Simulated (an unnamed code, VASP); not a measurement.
# NaBe6Hg in VASP and in the unnamed code

File INCAR:

```
SYSTEM = NaBe6Hg
ALGO = Normal ; EDIFF = 1E-7
ENCUT = 520 ; GGA = PE
ISIF = 2 ; ISMEAR = 0
LASPH = .TRUE. ; LCHARG = .FALSE.
LREAL = .FALSE. ; LWAVE = .FALSE.
NBANDS = 26 ; NELM = 100
PREC = Accurate ; SIGMA = 0.1
```

The input KPOINTS:

```
k-points
0
G
  8 8 8
  0 0 0
```

POSCAR

```
NaBe6Hg
1.0
    0.0000000000      4.7239937064      4.7239937064
    4.7239937064      0.0000000000      4.7239937064
    4.7239937064      4.7239937064      0.0000000000
Na Be Hg
1 6 1
Direct
    0.0000000000      0.0000000000      0.0000000000
    0.7403970113      0.7403970113      0.2596029887
    0.7403970113      0.2596029887      0.7403970113
    0.2596029887      0.2596029887      0.7403970113
    0.2596029887      0.7403970113      0.7403970113
    0.7403970113      0.2596029887      0.2596029887
    0.2596029887      0.7403970113      0.2596029887
    0.5000000000      0.5000000000      0.5000000000
```

Input for the unnamed code:

```yaml
crystal:
  lattice:
    - [0.0, 4.7239937064, 4.7239937064]
    - [4.7239937064, 0.0, 4.7239937064]
    - [4.7239937064, 4.7239937064, 0.0]
  atoms:
    - { symbol: Na, position: [0.0, 0.0, 0.0] }
    - { symbol: Be, position: [0.7403970113, 0.7403970113, 0.2596029887] }
    - { symbol: Be, position: [0.7403970113, 0.2596029887, 0.7403970113] }
    - { symbol: Be, position: [0.2596029887, 0.2596029887, 0.7403970113] }
    - { symbol: Be, position: [0.2596029887, 0.7403970113, 0.7403970113] }
    - { symbol: Be, position: [0.7403970113, 0.2596029887, 0.2596029887] }
    - { symbol: Be, position: [0.2596029887, 0.7403970113, 0.2596029887] }
    - { symbol: Hg, position: [0.5, 0.5, 0.5] }
basis:
  ecutwfc: 420
kpoints:
  mp_grid: { grid: [8, 8, 8] }
  band_path:
    path:
      - [[0.0, 0.0, 0.0], [0.5, 0.0, 0.5], [0.625, 0.25, 0.625]]
      - [[0.375, 0.375, 0.75], [0.0, 0.0, 0.0], [0.5, 0.5, 0.5], [0.5, 0.25, 0.75], [0.5, 0.0, 0.5]]
    npoints: 14
hamiltonian:
  xc: pbe
scf:
  occupations: { method: gaussian, width: 0.1 }
  n_extra_bands: 20
output:
  forces: true
  stress: true
  eigenvalues: true
  populations: true
  dos: { projected: true, de: 0.02, nscf_kmesh: { grid: [10, 10, 10] } }
  bader: true
```

Alike in both runs: task single point; functional PBE; k mesh 8 × 8 × 8; occupations gaussian, width 0.1 eV; no spin polarisation.

```csv
,VASP,unnamed code
version,VASP 6.6.1,unnamed code
potentials or method,"VASP PAW PBE potentials, release 64 (Na_pv, Be, Hg)","scalar-relativistic, plane waves, PAW"
plane-wave cutoff (eV),520,420
valence electrons in the cell,31,41
```

```csv
,VASP,unnamed code,unnamed code less VASP
gap on the k mesh at the Fermi level (eV),none,none,-
pressure (GPa),0.0,0.0,-0.01
```

A gap of «none» marks a metal or a gap that the smearing closes. VASP's potentials hold 31 valence electrons a cell and the unnamed code's 41, so a difference there can come from the potentials and not from the codes.

Spin-orbit coupling is off throughout.

Time and hardware:

|  | VASP | unnamed code |
| --- | --- | --- |
| wall time | not given | 210 s |
| run on | 1 core | 1 thread |
| processor | Intel Xeon 6975P-C (Granite Rapids) | Intel Xeon Platinum 8259CL (Skylake/Cascade Lake) |
| launch command | `mpirun -np 1 vasp_std > vasp.out` | `dft run input.yaml --threads 1 --pin off --max-ram 2048MiB --backend cpu --events-out ev --progress --plain --runs-dir out` |

Each time is that of a single run on a host shared with other jobs, which can slow it. A run may also have computed things that aren't shown. The unnamed code was a development build.
